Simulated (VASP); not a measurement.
# Si (P6_3/mmc) in VASP: further runs

Si is run at these levels: LDA; tasks: single point.

All numbers are computed with VASP 6.6.1; they aren't measurements. Logs are shortened: lines on timing, memory, paths and dates and some standing lists are left out, and cuts for length are marked.

## 1. The cell of the first run

It takes space group P6_3/mmc (No. 194, hexagonal). The conventional cell has a = 3.661 Å, b = 3.661 Å, c = 6.782 Å, α = 90.00°, β = 90.00°, γ = 120.00°. Si (site symmetry 3m) has 4 Si at 2.34 to 2.36 Å within 3.1 Å.

This isn't the form of Si at room conditions, which is diamond.

## 2. Single point, LDA

The input, INCAR:

```
SYSTEM = Si
ALGO     = Normal         ! electronic algorithm
EDIFF    = 1E-6           ! SCF threshold, eV
ENCUT    = 520            ! plane-wave cutoff, eV
GGA      = CA             ! functional
ISIF     = 2              ! what is computed and relaxed
ISMEAR   = 0              ! smearing method
LASPH    = .True.         ! aspherical terms in the spheres
LCHARG   = .False.        ! write CHGCAR
LREAL    = .False.        ! projectors in reciprocal space
LWAVE    = .False.        ! write WAVECAR
NBANDS   = 16             ! bands
NELM     = 80             ! most SCF steps
PREC     = Accurate       ! precision mode
SIGMA    = 0.03           ! smearing width, eV
```

The input, KPOINTS:

```
k-points
0
Gamma
  12 12 6
  0 0 0
```

The input, POSCAR:

```
Si
1.0
    3.6607427577      0.0000000000      0.0000000000
   -1.8303713789      3.1702962248      0.0000000000
    0.0000000000      0.0000000000      6.7822581071
Si
4
Direct
    0.3333333333      0.6666666667      0.0773474439
    0.6666666667      0.3333333333      0.5773474439
    0.3333333333      0.6666666667      0.4226525561
    0.6666666667      0.3333333333      0.9226525561
```

Potentials or basis: VASP PAW LDA potentials, release 64 (Si).

On the command line:

```sh
cat potpaw_LDA.64/Si/POTCAR > POTCAR
mpirun -np 1 vasp_std > vasp.out
```

OUTCAR:

```text
SYSTEM = Si
   EDIFF = 1E-6
   ENCUT = 520
   GGA = CA
   ISIF = 2
   ISMEAR = 0
   LASPH = .True.
   LREAL = .False.
   NELM = 80
   PREC = Accurate

 ion  position               nearest neighbor table
   1  0.333  0.667  0.077-   3 2.34   4 2.36   4 2.36   4 2.36
   2  0.667  0.333  0.577-   4 2.34   3 2.36   3 2.36   3 2.36
   3  0.333  0.667  0.423-   1 2.34   2 2.36   2 2.36   2 2.36
   4  0.667  0.333  0.923-   2 2.34   1 2.36   1 2.36   1 2.36

  LATTYP: Found a hexagonal cell.
 ALAT       =     3.6607427577
 C/A-ratio  =     1.8527000000

  Lattice vectors:

 A1 = (   3.6607427577,   0.0000000000,   0.0000000000)
 A2 = (  -1.8303713789,   3.1702962248,   0.0000000000)
 A3 = (   0.0000000000,   0.0000000000,   6.7822581071)

Analysis of symmetry for initial positions (statically):
=====================================================================
 Subroutine PRICEL returns:
 Original cell was already a primitive cell.

 Routine SETGRP: Setting up the symmetry group for a
 hexagonal supercell.

 Subroutine GETGRP returns: Found 24 space group operations
 (whereof 12 operations were pure point group operations)
 out of a pool of 24 trial point group operations.

The static configuration has the point symmetry D_3d.
 The point group associated with its full space group is D_6h.

Analysis of symmetry for dynamics (positions and initial velocities):
=====================================================================
 Subroutine PRICEL returns:
 Original cell was already a primitive cell.

 Routine SETGRP: Setting up the symmetry group for a
 hexagonal supercell.

 Subroutine GETGRP returns: Found 24 space group operations
 (whereof 12 operations were pure point group operations)
 out of a pool of 24 trial point group operations.

The dynamic configuration has the point symmetry D_3d.
 The point group associated with its full space group is D_6h.

 Subroutine INISYM returns: Found 24 space group operations
 (whereof 12 operations are pure point group operations),
 and found     1 'primitive' translations

----------------------------------------------------------------------------------------

                                     Primitive cell

  volume of cell :      78.7124

  direct lattice vectors                    reciprocal lattice vectors
     3.660742758  0.000000000  0.000000000     0.273168607  0.157713969  0.000000000
    -1.830371379  3.170296225  0.000000000     0.000000000  0.315427938  0.000000000
     0.000000000  0.000000000  6.782258107     0.000000000  0.000000000  0.147443519

  length of vectors
     3.660742758  3.660742758  6.782258107     0.315427938  0.315427938  0.147443519

  position of ions in fractional coordinates (direct lattice)
     0.333333333  0.666666667  0.077347444
     0.666666667  0.333333333  0.577347444
     0.333333333  0.666666667  0.422652556
     0.666666667  0.333333333  0.922652556

  ion indices of the primitive-cell ions
   primitive index   ion index
                 1           1
                 2           2
                 3           3
                 4           4

----------------------------------------------------------------------------------------

 KPOINTS: k-points

Automatic generation of k-mesh.
 Grid dimensions read from file:
 generate k-points for:   12   12    6

 Generating k-lattice:

  Cartesian coordinates                     Fractional coordinates (reciprocal lattice)
     0.022764051  0.013142831  0.000000000     0.083333333 -0.000000000  0.000000000
     0.000000000  0.026285661  0.000000000     0.000000000  0.083333333  0.000000000
     0.000000000  0.000000000  0.024573920     0.000000000  0.000000000  0.166666667

  Length of vectors
     0.026285661  0.026285661  0.024573920

  Shift w.r.t. Gamma in fractional coordinates (k-lattice)
     0.000000000  0.000000000  0.000000000

 Subroutine IBZKPT returns following result:
 ===========================================

 Found     76 irreducible k-points:

 Following reciprocal coordinates:
            Coordinates               Weight
  0.000000  0.000000  0.000000      1.000000
  0.083333  0.000000  0.000000      6.000000
  0.166667  0.000000  0.000000      6.000000
  0.250000  0.000000  0.000000      6.000000
  0.333333 -0.000000  0.000000      6.000000
  0.416667  0.000000  0.000000      6.000000
[... 16 lines left out ...]
  0.250000  0.000000  0.166667     12.000000
  0.333333 -0.000000  0.166667     12.000000
 [... further k-points ...]
   k-points           NKPTS =     76   k-points in BZ     NKDIM =     76   number of bands    NBANDS=     16
   number of dos      NEDOS =    301   number of ions     NIONS =      4
   total plane-waves  NPLWV =  39200
   dimension x,y,z NGX =    28 NGY =   28 NGZ =   50
   dimension x,y,z NGXF=    56 NGYF=   56 NGZF=  100
   ions per type =               4
   NGX,Y,Z   is equivalent  to a cutoff of  12.72, 12.72, 12.26 a.u.
   NGXF,Y,Z  is equivalent  to a cutoff of  25.43, 25.43, 24.51 a.u.
 SYSTEM =  Si
   PREC   = accura    normal or accurate (medium, high low for compatibility)
   ISTART =      0    job   : 0-new  1-cont  2-samecut
   ICHARG =      2    charge: 1-file 2-atom 10-const
   ISPIN  =      1    spin polarized calculation?
   LNONCOLLINEAR =      F non collinear calculations
   LSORBIT =      F    spin-orbit coupling
   LASPH  =      T    aspherical Exc in radial PAW
   ENCUT  =  520.0 eV  38.22 Ry    6.18 a.u.   6.81  6.81 12.61*2*pi/ulx,y,z
   NELM   =     80;   NELMIN=  2; NELMDL= -5     # of ELM steps
   EDIFF  = 0.1E-05   stopping-criterion for ELM
   LREAL  =      F    real-space projection
   EDIFFG = 0.1E-04   stopping-criterion for IOM
   NSW    =      0    number of steps for IOM
   IBRION =     -1    ionic relax: 0-MD 1-quasi-New 2-CG
   NFREE  =      0    steps in history (QN), initial steepest desc. (CG)
   ISIF   =      2    stress and relaxation
   ISYM   =      2    0-nonsym 1-usesym 2-fastsym
   POTIM  = 0.5000    time-step for ionic-motion
   TEBEG  =    0.0;   TEEND  =   0.0 temperature during run
   PSTRESS=    0.0 pullay stress
   NELECT =      16.0000    total number of electrons
   NUPDOWN=      -1.0000    fix difference up-down
   EMIN   =  10.00;   EMAX   =-10.00  energy-range for DOS
   EFERMI =   0.00;   METHOD = LEGACY
   ISMEAR =     0;   SIGMA  =   0.03  broadening in eV -4-tet -1-fermi 0-gaus
   EFERMI_NEDOS =   21; number of points for ismear=-14 and -15
   IALGO  =     38    algorithm
   IMIX   =      4    mixing-type and parameters
     AMIX     =   0.40;   BMIX     =  1.00
     AMIX_MAG =   1.60;   BMIX_MAG =  1.00
  volume/ion in A,a.u.               =      19.68       132.79
  Fermi-wavevector in a.u.,A,eV,Ry     =   0.962573  1.818999 12.606436  0.926547
  Thomas-Fermi vector in A             =   2.092044
   LORBIT       =      0    0 simple, 1 ext, 2 COOP (PROOUT), +10 PAW based schemes
   GGA     = CA    functional components
   LHFCALC =     F    Hartree Fock is set to
   AEXX    =    0.0000 exact exchange contribution
   IVDW    =     0    specifies the selected vdW correction
   LEPSILON=     F    determine dielectric tensor
   LRPA    =     F    only Hartree local field effects (RPA)
 non-spin polarized calculation
 Gauss-broadening in eV      SIGMA  =   0.03
  energy-cutoff  :      520.00
  volume of cell :       78.71
 maximum number of plane-waves:      2140
 NGX is ok and might be reduce to    28

 number of electron      16.0000000 magnetization

 Free energy of the ion-electron system (eV)
  ---------------------------------------------------
  ext. energy  EPLUGINS =         0.00000000
  ---------------------------------------------------
  free energy    TOTEN  =       -23.29001977 eV

  energy without entropy =      -23.28953755  energy(sigma->0) =      -23.28977866

 E-fermi :   6.4374     XC(G=0):  -9.7006

 val. band max:        6.3195845765   @ k =   0.0833   0.0833   0.0000
 cond. band min:       6.4493367840   @ k =   0.4167   0.0833   0.3333
 fundamental gap:      0.1297522075
 Fermi energy:         6.4374116245

 k-point     1 :       0.0000    0.0000    0.0000
  band No.  band energies     occupation
      1      -6.0965      2.00000
      2      -4.0838      2.00000
      3      -1.7559      2.00000
      4       4.5738      2.00000
      5       5.6003      2.00000
      6       5.6003      2.00000
[... 8 lines left out ...]
     15      10.8211      0.00000
     16      12.4850      0.00000

 k-point     2 :       0.0833    0.0000    0.0000
  band No.  band energies     occupation
      1      -6.0068      2.00000
      2      -3.9919      2.00000
      3      -1.6946      2.00000
      4       4.5435      2.00000
      5       4.8541      2.00000
      6       5.3870      2.00000
[... 8 lines left out ...]
     15      11.4279      0.00000
     16      11.8544      0.00000

 k-point     3 :       0.1667    0.0000    0.0000
  band No.  band energies     occupation
      1      -5.7401      2.00000
      2      -3.7175      2.00000
      3      -1.5268      2.00000
      4       3.4873      2.00000
      5       4.4457      2.00000
      6       4.8243      2.00000
[... 8 lines left out ...]
     15      12.0823      0.00000
     16      12.4703      0.00000

 k-point     4 :       0.2500    0.0000    0.0000
  band No.  band energies     occupation
      1      -5.3042      2.00000
      2      -3.2669      2.00000
      3      -1.3251      2.00000
      4       2.1865      2.00000
      5       3.3576      2.00000
      6       4.1514      2.00000
[... 8 lines left out ...]
     15      13.0641      0.00000
     16      13.2505      0.00000
[... 324 lines left out ...]
 k-point    22 :       0.1667    0.0000    0.1667
  band No.  band energies     occupation
      1      -5.6618      2.00000
      2      -4.0127      2.00000
      3      -1.0871      2.00000
      4       3.5181      2.00000
      5       3.6748      2.00000
      6       4.9105      2.00000
[... 8 lines left out ...]
     15      11.8473      0.00000
     16      12.5400      0.00000

 k-point    23 :       0.2500    0.0000    0.1667
  band No.  band energies     occupation
      1      -5.2265      2.00000
      2      -3.5745      2.00000
      3      -0.8941      2.00000
      4       2.2756      2.00000
      5       2.9053      2.00000
      6       4.1644      2.00000
[... 8 lines left out ...]
     15      12.8972      0.00000
     16      13.1680      0.00000

 k-point    24 :       0.3333   -0.0000    0.1667
  band No.  band energies     occupation
      1      -4.6435      2.00000
      2      -2.9947      2.00000
      3      -0.9250      2.00000
      4       1.4388      2.00000
      5       1.6831      2.00000
      6       3.7705      2.00000
[... 8 lines left out ...]
     15      13.3164      0.00000
     16      13.7390      0.00000

 [... further k-points ...]
[... 5 lines left out ...]
  --------------------------------------------------------------------------------------
  -------------------------------------------------------------------------------------
  Total        1.5227473      1.5227473     -5.2160809     -0.0000000     -0.0000000     -0.0000000
  in kB       30.9952433     30.9952433   -106.1723749     -0.0000000     -0.0000000     -0.0000000
  external PRESSURE =     -14.7272961 kB  Pullay stress =       0.0000000 kB

 VOLUME and BASIS-vectors are now :
 -----------------------------------------------------------------------------
  energy-cutoff  :      520.00
  volume of cell :       78.71
      direct lattice vectors                 reciprocal lattice vectors
     3.660742758  0.000000000  0.000000000     0.273168607  0.157713969  0.000000000
    -1.830371379  3.170296225  0.000000000     0.000000000  0.315427938  0.000000000
     0.000000000  0.000000000  6.782258107     0.000000000  0.000000000  0.147443519

 POSITION                                       TOTAL-FORCE (eV/Angst)
 -----------------------------------------------------------------------------------
     -0.00000      2.11353      0.52459        -0.000000      0.000000     -1.370525
      1.83037      1.05677      3.91572         0.000000      0.000000     -1.370525
     -0.00000      2.11353      2.86654        -0.000000      0.000000      1.370525
      1.83037      1.05677      6.25767         0.000000     -0.000000      1.370525
 -----------------------------------------------------------------------------------
    total drift:                               -0.000000      0.000000      0.000000

  FREE ENERGIE OF THE ION-ELECTRON SYSTEM (eV)
  ---------------------------------------------------
  free  energy   TOTEN  =       -23.2900197668 eV

  energy  without entropy=      -23.2895375479  energy(sigma->0) =      -23.28977866
```

Run time: 43 s. Hardware: 1 thread of AMD EPYC 9R45 (Zen 5), shared host; peak memory 0.16 GiB.

Results:

| Property | Result |
| --- | --- |
| Free energy | -23.2900 eV |
| Pressure | -1.5 GPa |
| Largest force | 1.371 eV/Å |
| Band gap on the k mesh | zero (bands 8 and 9 overlap by 0.70 eV) |

Forces on the atoms (eV/Å):
```
Si   0.000  0.000 -1.371
Si   0.000  0.000 -1.371
Si   0.000  0.000  1.371
Si   0.000  0.000  1.371
```

Levels at points of the mesh, in eV from the Fermi level:
| k point | band 6 | band 7 | band 8 | band 9 | band 10 | band 11 |
| --- | --- | --- | --- | --- | --- | --- |
| (0.00, 0.00, 0.00) | -0.84 | 0.50 | 0.50 | 0.53 | 2.23 | 2.24 |
| (0.50, 0.00, 0.00) | -3.71 | -2.64 | -1.23 | 0.76 | 1.52 | 2.22 |
| (0.00, 0.00, 0.50) | -0.33 | -0.33 | -0.33 | 2.67 | 2.67 | 3.25 |
| (0.50, 0.00, 0.50) | -3.39 | -2.09 | -2.09 | 0.05 | 0.05 | 1.63 |

Caveat: the stress differs along the axes, from -11 to 3 GPa; semilocal functionals underestimate gaps, and a narrow one can read as zero; forces of over 1 eV/Å act on the atoms, so gaps and moduli don't describe the material at rest.

## 3. Single point, LDA

The input, INCAR:

```
PREC     = Accurate       # precision mode
ENCUT    = 520            # plane-wave cutoff, eV
EDIFF    = 1E-6           # SCF threshold, eV
ISMEAR   = 0              # smearing method
SIGMA    = 0.03           # smearing width, eV
LREAL    = False          # projectors in reciprocal space
LASPH    = True           # aspherical terms in the spheres
NELM     = 80             # most SCF steps
ALGO     = Normal         # electronic algorithm
ISIF     = 2              # what is computed and relaxed
LWAVE    = False          # write WAVECAR
LCHARG   = True           # write CHGCAR
GGA      = CA             # functional
LELF     = True           # ELF
LVHAR    = True         
NBANDS   = 16             # bands
```

The input, KPOINTS:

```
Automatic mesh
0
Gamma
  12 12 6
```

The input, POSCAR:

```
Si
1.0
    4.0952913888      0.0000000000      0.0000000000
   -2.0476456944      3.5466263786      0.0000000000
    0.0000000000      0.0000000000      5.4192990949
Si
4
Direct
    0.3333333333      0.6666666667      0.0868883759
    0.6666666667      0.3333333333      0.5868883759
    0.3333333333      0.6666666667      0.4131116241
    0.6666666667      0.3333333333      0.9131116241
```

Potentials or basis: VASP PAW LDA potentials, release 64 (Si).

On the command line:

```sh
cat potpaw_LDA.64/Si/POTCAR > POTCAR
mpirun -np 1 vasp_std > vasp.out
```

Run time: 40 s. Hardware: 1 thread of AMD EPYC 9R45 (Zen 5), shared host; peak memory 0.16 GiB.

Results (log left out):

```
Free energy            : -16.4273 eV
Pressure               : 29.3 GPa
Largest force          : 16.490 eV/Å
Band gap on the k mesh : zero (bands 8 and 9 overlap by 0.55 eV)
```

Forces on the atoms (eV/Å):
```
Si    0.000   0.000 -16.490
Si    0.000   0.000 -16.490
Si    0.000   0.000  16.490
Si    0.000   0.000  16.490
```

Stress tensor (GPa, compression positive):
```
-15.75   0.00   0.00
  0.00 -15.75   0.00
  0.00   0.00 119.41
```

Levels at points of the mesh, in eV from the Fermi level:
```tsv
k point	band 6	band 7	band 8	band 9	band 10	band 11
(0.00, 0.00, 0.00)	-1.36	-0.55	0.08	0.08	1.08	1.08
(0.50, 0.00, 0.00)	-3.94	-3.86	-0.27	-0.09	0.87	2.20
(0.00, 0.00, 0.50)	-1.78	-1.78	-1.78	1.29	1.29	2.48
(0.50, 0.00, 0.50)	-2.85	-1.97	-1.97	0.73	0.73	3.23
```

Caveat: the stress differs along the axes, from -16 to 119 GPa; semilocal functionals underestimate gaps, and a narrow one can read as zero; forces of over 1 eV/Å act on the atoms, so gaps and moduli don't describe the material at rest.

(Continued in part 2 of 2.)

The gap in the log of VASP goes by the Fermi energy; the results here count the filled bands.